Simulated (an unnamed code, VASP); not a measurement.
## One calculation of Se, two programs

```
CELL_PARAMETERS angstrom
6.53522 0.00000 0.00000
-3.26761 5.65967 0.00000
0.00000 0.00000 2.38199
ATOMIC_POSITIONS crystal
Se 0.00000 0.00000 0.00000
Se 0.33333 0.66667 0.50000
Se 0.66667 0.33333 0.50000
```

Alike in both runs: task single point; functional r2SCAN; k mesh 7 × 7 × 15; occupations fermi-dirac, width 0.1 eV; no spin polarisation.

|  | VASP | unnamed code |
| --- | --- | --- |
| version | VASP 6.6.1 | unnamed code |
| potentials or method | VASP PAW PBE potentials, release 64 (Se) | plane waves (500 eV) with PAW, scalar-relativistic |
| plane-wave cutoff (eV) | 520 | 500 |
| valence electrons in the cell | 18 | 48 |

```tsv
	VASP	unnamed code	unnamed code less VASP
pressure (GPa)	0.7	0.8	+0.03
traceless stress, the component that is largest in VASP (GPa)	1.29	1.32	+0.024
```

VASP's potentials were made for PBE, not for r2SCAN. VASP's potentials hold 18 valence electrons a cell and the unnamed code's 48, so a difference there can come from the potentials and not from the codes.

Run times:

- unnamed code: 28 s of wall time on 1 thread of an Intel Xeon Platinum 8259CL (Skylake/Cascade Lake), started by `dft run input.yaml --threads 1 --pin off --max-ram 3584MiB --backend cpu --events-out ev --progress --plain --runs-dir out`.

Each time is that of a single run on a host shared with other jobs, which can slow it. A run may also have computed things that aren't shown. The unnamed code was a development build.
